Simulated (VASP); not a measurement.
# BaTiO3 (P1) in VASP: single point with r2SCAN

Aim: the single point of BaTiO3 with r2SCAN.

All numbers are computed with VASP 6.6.1; they aren't measurements. Logs are shortened: lines on timing, memory, paths and dates and some standing lists are left out, and cuts for length are marked.

## 1. The cell of the first run

The typed cell holds 5 atoms: a = 3.973 Å, b = 3.980 Å, c = 4.062 Å, α = 90.83°, β = 90.19°, γ = 89.75°.

## 2. Single point, r2SCAN (atoms moved at random and the cell strained at random)

POSCAR reads:

```
BaTiO3
1.0
    3.9730786883      0.0106859545      0.0013535112
    0.0085761927      2.8346791701      2.7934729838
   -0.0066425956     -2.8928981027      2.8515129103
Ba Ti O
1 1 3
Direct
    0.0247989256     -0.0077689444     -0.0270272603
    0.4832934448      0.5197822080      0.4962960470
    0.0036277728      0.4949966192      0.5132536971
    0.4816635330      0.5118445490      1.0055478374
    0.4937571945      1.0010923576      0.4925253068
```

INCAR.step1 reads:

```
ALGO = Normal ; EDIFF = 1E-4
ENCUT = 520 ; GGA = PE
ISMEAR = 0 ; LASPH = T
LCHARG = F ; LREAL = F
LWAVE = T ; NBANDS = 28
NELM = 80 ; PREC = Accurate
SIGMA = 0.02
```

INCAR.step2 reads:

```
ALGO = Normal ; EDIFF = 1E-6
ENCUT = 520 ; ISIF = 2
ISMEAR = 0 ; ISTART = 1
LASPH = T ; LCHARG = T
LELF = T ; LMIXTAU = T
LREAL = F ; LVHAR = T
LWAVE = F ; METAGGA = R2SCAN
NBANDS = 28 ; NELM = 80
PREC = Accurate ; SIGMA = 0.02
```

KPOINTS reads:

```
k-points
0
Gamma
  6 6 6
```

Potentials or basis: VASP PAW PBE potentials, release 64 (Ba_sv, Ti_sv, O).

Launch:

```sh
> cat potpaw_PBE.64/Ba_sv/POTCAR potpaw_PBE.64/Ti_sv/POTCAR potpaw_PBE.64/O/POTCAR > POTCAR
> cp INCAR.step1 INCAR
> mpirun -np 1 vasp_std > vasp.out
> cp INCAR.step2 INCAR
> mpirun -np 1 vasp_std > vasp.out
```

OUTCAR:

```text
EDIFF = 1E-6
   ENCUT = 520
   ISIF = 2
   ISMEAR = 0
   ISTART = 1
   LASPH = T
   LREAL = F
   METAGGA = R2SCAN
   NELM = 80
   PREC = Accurate

 ion  position               nearest neighbor table
   1  0.025  0.992  0.973-   4 2.64   3 2.70   5 2.70   3 2.76   4 2.76   5 2.81   5 2.87   4 2.89
                             3 2.95   3 2.98   4 2.98   5 2.99   2 3.24   2 3.38   2 3.41   2 3.44
   2  0.483  0.520  0.496-   3 1.91   5 1.92   4 1.99   5 2.06   4 2.07   3 2.07   1 3.24   1 3.38
                             1 3.41   1 3.44   1 3.48   1 3.58   1 3.59   1 3.66
   3  0.004  0.495  0.513-   2 1.91   2 2.07   1 2.70   1 2.76   1 2.95   1 2.98
   4  0.482  0.512  0.006-   2 1.99   2 2.07   1 2.64   1 2.76   1 2.89   1 2.98
   5  0.494  0.001  0.493-   2 1.92   2 2.06   1 2.70   1 2.81   1 2.87   1 2.99

  LATTYP: Found a triclinic cell.
 ALAT       =     3.9798204557
 B/A-ratio  =     1.4184776668
 C/A-ratio  =     0.9983096809
 COS(alpha) =     0.0006554281
 COS(beta)  =     0.0043097195
 COS(gamma) =     0.6945272139

  Lattice vectors:

 A1 = (   0.0085761927,   2.8346791701,   2.7934729838)
 A2 = (   0.0019335971,  -0.0582189326,   5.6449858941)
 A3 = (   3.9730786883,   0.0106859545,   0.0013535112)

Analysis of symmetry for initial positions (statically):
=====================================================================
 Subroutine PRICEL returns:
 Original cell was already a primitive cell.

 Routine SETGRP: Setting up the symmetry group for a
 triclinic supercell.

 Subroutine GETGRP returns: Found  1 space group operations
 (whereof  1 operations were pure point group operations)
 out of a pool of  2 trial point group operations.

The static configuration has the point symmetry C_1 .

Analysis of symmetry for dynamics (positions and initial velocities):
=====================================================================
 Subroutine PRICEL returns:
 Original cell was already a primitive cell.

 Routine SETGRP: Setting up the symmetry group for a
 triclinic supercell.

 Subroutine GETGRP returns: Found  1 space group operations
 (whereof  1 operations were pure point group operations)
 out of a pool of  2 trial point group operations.

The dynamic configuration has the point symmetry C_1 .

 Subroutine INISYM returns: Found  1 space group operations
 (whereof  1 operations are pure point group operations),
 and found     1 'primitive' translations

----------------------------------------------------------------------------------------

                                     Primitive cell

  volume of cell :      64.2218

  direct lattice vectors                    reciprocal lattice vectors
     3.973078688  0.010685955  0.001353511     0.251695816 -0.000669726 -0.000093121
     0.008576193  2.834679170  2.793472984    -0.000535437  0.176408870  0.178967918
    -0.006642596 -2.892898103  2.851512910     0.000405067 -0.172817911  0.175365884

  length of vectors
     3.973093289  3.979820456  4.062022825     0.251696724  0.251296422  0.246210048

  position of ions in fractional coordinates (direct lattice)
     0.024798926  0.992231056  0.972972740
     0.483293445  0.519782208  0.496296047
     0.003627773  0.494996619  0.513253697
     0.481663533  0.511844549  0.005547837
     0.493757194  0.001092358  0.492525307

  ion indices of the primitive-cell ions
   primitive index   ion index
                 1           1
                 2           2
                 3           3
                 4           4
                 5           5

----------------------------------------------------------------------------------------

 KPOINTS: k-points

Automatic generation of k-mesh.
 Grid dimensions read from file:
 generate k-points for:    6    6    6

 Generating k-lattice:

  Cartesian coordinates                     Fractional coordinates (reciprocal lattice)
     0.041949303 -0.000111621 -0.000015520     0.166666667 -0.000000000  0.000000000
    -0.000089239  0.029401478  0.029827986     0.000000000  0.166666667  0.000000000
     0.000067511 -0.028802985  0.029227647     0.000000000 -0.000000000  0.166666667

  Length of vectors
     0.041949454  0.041882737  0.041035008

  Shift w.r.t. Gamma in fractional coordinates (k-lattice)
     0.000000000  0.000000000  0.000000000

 Subroutine IBZKPT returns following result:
 ===========================================

 Found    112 irreducible k-points:

 Following reciprocal coordinates:
            Coordinates               Weight
  0.000000  0.000000  0.000000      1.000000
  0.166667  0.000000 -0.000000      2.000000
  0.333333  0.000000 -0.000000      2.000000
  0.500000  0.000000 -0.000000      1.000000
 -0.000000  0.166667  0.000000      2.000000
  0.166667  0.166667  0.000000      2.000000
[... 16 lines left out ...]
  0.333333  0.000000  0.166667      2.000000
  0.500000 -0.000000  0.166667      2.000000
 [... further k-points ...]
   k-points           NKPTS =    112   k-points in BZ     NKDIM =    112   number of bands    NBANDS=     28
   number of dos      NEDOS =    301   number of ions     NIONS =      5
   total plane-waves  NPLWV =  27000
   dimension x,y,z NGX =    30 NGY =   30 NGZ =   30
   dimension x,y,z NGXF=    60 NGYF=   60 NGZF=   60
   ions per type =               1   1   3
   NGX,Y,Z   is equivalent  to a cutoff of  12.55, 12.53, 12.28 a.u.
   NGXF,Y,Z  is equivalent  to a cutoff of  25.11, 25.06, 24.56 a.u.
 SYSTEM =  unknown system
   PREC   = accura    normal or accurate (medium, high low for compatibility)
   ISTART =      1    job   : 0-new  1-cont  2-samecut
   ICHARG =      0    charge: 1-file 2-atom 10-const
   ISPIN  =      1    spin polarized calculation?
   LNONCOLLINEAR =      F non collinear calculations
   LSORBIT =      F    spin-orbit coupling
   LASPH  =      T    aspherical Exc in radial PAW
   ENCUT  =  520.0 eV  38.22 Ry    6.18 a.u.   7.39  7.40  7.55*2*pi/ulx,y,z
   NELM   =     80;   NELMIN=  2; NELMDL=  0     # of ELM steps
   EDIFF  = 0.1E-05   stopping-criterion for ELM
   LREAL  =      F    real-space projection
   EDIFFG = 0.1E-04   stopping-criterion for IOM
   NSW    =      0    number of steps for IOM
   IBRION =     -1    ionic relax: 0-MD 1-quasi-New 2-CG
   NFREE  =      0    steps in history (QN), initial steepest desc. (CG)
   ISIF   =      2    stress and relaxation
   ISYM   =      2    0-nonsym 1-usesym 2-fastsym
   POTIM  = 0.5000    time-step for ionic-motion
   TEBEG  =    0.0;   TEEND  =   0.0 temperature during run
   PSTRESS=    0.0 pullay stress
   NELECT =      40.0000    total number of electrons
   NUPDOWN=      -1.0000    fix difference up-down
   EMIN   =  10.00;   EMAX   =-10.00  energy-range for DOS
   EFERMI =   0.00;   METHOD = LEGACY
   ISMEAR =     0;   SIGMA  =   0.02  broadening in eV -4-tet -1-fermi 0-gaus
   EFERMI_NEDOS =   21; number of points for ismear=-14 and -15
   IALGO  =     38    algorithm
   IMIX   =      4    mixing-type and parameters
     AMIX     =   0.40;   BMIX     =  1.00
     AMIX_MAG =   1.60;   BMIX_MAG =  1.00
  volume/ion in A,a.u.               =      12.84        86.68
  Fermi-wavevector in a.u.,A,eV,Ry     =   1.398086  2.642000 26.594568  1.954646
  Thomas-Fermi vector in A             =   2.521279
   LORBIT       =      0    0 simple, 1 ext, 2 COOP (PROOUT), +10 PAW based schemes
   METAGGA = R2SCAN    functional components
   LHFCALC =     F    Hartree Fock is set to
   AEXX    =    0.0000 exact exchange contribution
   IVDW    =     0    specifies the selected vdW correction
   LEPSILON=     F    determine dielectric tensor
   LRPA    =     F    only Hartree local field effects (RPA)
 non-spin polarized calculation
 Gauss-broadening in eV      SIGMA  =   0.02
  energy-cutoff  :      520.00
  volume of cell :       64.22
 maximum number of plane-waves:      1757
 NGX is ok and might be reduce to    30

 number of electron      40.0000000 magnetization

 Free energy of the ion-electron system (eV)
  ---------------------------------------------------
  ext. energy  EPLUGINS =         0.00000000
  ---------------------------------------------------
  free energy    TOTEN  =       -74.04797224 eV

  energy without entropy =      -74.04797224  energy(sigma->0) =      -74.04797224

 E-fermi :   3.5749     XC(G=0): -11.8946

 val. band max:        3.4860916107   @ k =   0.5000   0.5000   0.5000
 cond. band min:       5.6883265533   @ k =   0.0000   0.0000   0.0000
 fundamental gap:      2.2022349427
 Fermi energy:         3.5748782737

 k-point     1 :       0.0000    0.0000    0.0000
  band No.  band energies     occupation
      1     -55.3126      2.00000
      2     -30.4950      2.00000
      3     -30.4870      2.00000
      4     -30.4671      2.00000
      5     -21.9435      2.00000
      6     -14.3807      2.00000
[... 20 lines left out ...]
     27       9.3357      0.00000
     28      11.7354      0.00000

 k-point     2 :       0.1667    0.0000   -0.0000
  band No.  band energies     occupation
      1     -55.3123      2.00000
      2     -30.5065      2.00000
      3     -30.4909      2.00000
      4     -30.4666      2.00000
      5     -21.9101      2.00000
      6     -14.3828      2.00000
[... 20 lines left out ...]
     27       9.8280      0.00000
     28      12.3857      0.00000

 k-point     3 :       0.3333    0.0000   -0.0000
  band No.  band energies     occupation
      1     -55.3117      2.00000
      2     -30.5375      2.00000
      3     -30.4904      2.00000
      4     -30.4655      2.00000
      5     -21.8417      2.00000
      6     -14.4904      2.00000
[... 20 lines left out ...]
     27      11.0064      0.00000
     28      12.5440      0.00000

 k-point     4 :       0.5000    0.0000   -0.0000
  band No.  band energies     occupation
      1     -55.3114      2.00000
      2     -30.5530      2.00000
      3     -30.4899      2.00000
      4     -30.4649      2.00000
      5     -21.8067      2.00000
      6     -14.5711      2.00000
[... 578 lines left out ...]
     27      10.3210      0.00000
     28      12.5219      0.00000

 k-point    23 :       0.3333    0.0000    0.1667
  band No.  band energies     occupation
      1     -55.3115      2.00000
      2     -30.5368      2.00000
      3     -30.4925      2.00000
      4     -30.4749      2.00000
      5     -21.8205      2.00000
      6     -14.4237      2.00000
[... 20 lines left out ...]
     27      11.5013      0.00000
     28      12.8915      0.00000

 k-point    24 :       0.5000   -0.0000    0.1667
  band No.  band energies     occupation
      1     -55.3111      2.00000
      2     -30.5523      2.00000
      3     -30.4919      2.00000
      4     -30.4744      2.00000
      5     -21.7885      2.00000
      6     -14.4702      2.00000
[... 20 lines left out ...]
     27      12.3140      0.00000
     28      12.8677      0.00000

 [... further k-points ...]

------------------------ aborting loop because EDIFF is reached ----------------------------------------

  FORCE on cell =-STRESS in cart. coord.  units (eV):
  Direction    XX          YY          ZZ          XY          YZ          ZX
  --------------------------------------------------------------------------------------
  -------------------------------------------------------------------------------------
  Total        1.6901218     -0.0549018      1.8690891     -0.4264091      0.9586950     -0.5218894
  in kB       42.1644229     -1.3696659     46.6292194    -10.6378679     23.9171045    -13.0198680
  external PRESSURE =      29.1413255 kB  Pullay stress =       0.0000000 kB

 VOLUME and BASIS-vectors are now :
 -----------------------------------------------------------------------------
  energy-cutoff  :      520.00
  volume of cell :       64.22
      direct lattice vectors                 reciprocal lattice vectors
     3.973078688  0.010685955  0.001353511     0.251695816 -0.000669726 -0.000093121
     0.008576193  2.834679170  2.793472984    -0.000535437  0.176408870  0.178967918
    -0.006642596 -2.892898103  2.851512910     0.000405067 -0.172817911  0.175365884

 POSITION                                       TOTAL-FORCE (eV/Angst)
 -----------------------------------------------------------------------------------
      0.10057     -0.00179      5.54625        -1.113987     -0.102269      1.079747
      1.92132      0.04285      2.86785         0.351323      0.218898     -0.622197
      0.01525     -0.08160      2.84631        -0.167092      0.325335     -0.156048
      1.91804      1.44001      1.44630         0.625554     -0.172029     -0.216213
      1.95847     -1.41645      1.40816         0.304202     -0.269936     -0.085289
 -----------------------------------------------------------------------------------
    total drift:                                0.001012      0.002729     -0.003764

  FREE ENERGIE OF THE ION-ELECTRON SYSTEM (eV)
  ---------------------------------------------------
  free  energy   TOTEN  =       -74.0479722381 eV

  energy  without entropy=      -74.0479722381  energy(sigma->0) =      -74.04797224
```

Run time: 18 min. Hardware: 1 thread of Intel Xeon 8259CL, shared host; peak memory 0.32 GiB.

What came out:

- Free energy: -74.0480 eV
- Pressure: 2.9 GPa
- Largest force: 1.555 eV/Å
- Band gap on the k mesh: 2.20 eV (least direct gap 2.36 eV)

Forces on the atoms (eV/Å):
```
Ba  -1.114 -0.102  1.080
Ti   0.351  0.219 -0.622
O   -0.167  0.325 -0.156
O    0.626 -0.172 -0.216
O    0.304 -0.270 -0.085
```

Stress tensor (GPa, compression positive):
```
 4.22 -1.06 -1.30
-1.06 -0.14  2.39
-1.30  2.39  4.66
```

Levels at points of the mesh, in eV from the valence-band top:
| k point | band 18 | band 19 | band 20 | band 21 | band 22 | band 23 |
| --- | --- | --- | --- | --- | --- | --- |
| (0.00, 0.00, 0.00) | -0.34 | -0.27 | -0.16 | 2.20 | 2.26 | 2.48 |
| (0.50, 0.00, 0.00) | -1.69 | -0.84 | -0.70 | 2.36 | 3.94 | 3.98 |
| (0.00, 0.50, 0.00) | -1.56 | -0.78 | -0.74 | 2.43 | 3.96 | 4.02 |
| (0.50, 0.50, 0.00) | -0.73 | -0.68 | -0.08 | 3.94 | 4.00 | 4.44 |
| (0.00, 0.00, 0.50) | -1.33 | -0.84 | -0.82 | 2.54 | 3.78 | 3.81 |
| (0.50, 0.00, 0.50) | -1.01 | -0.96 | -0.06 | 3.80 | 4.00 | 4.31 |
| (0.00, 0.50, 0.50) | -1.03 | -0.94 | -0.13 | 3.83 | 4.04 | 4.33 |
| (0.50, 0.50, 0.50) | -0.06 | -0.04 | 0.00 | 4.53 | 4.59 | 4.64 |

Caveat: the cell differs from its parent crystal (atoms moved at random and the cell strained at random); the PAW data sets were made with another functional, which shifts forces and pressure a little; spin-orbit coupling is left out, which moves the levels of the heavy elements.
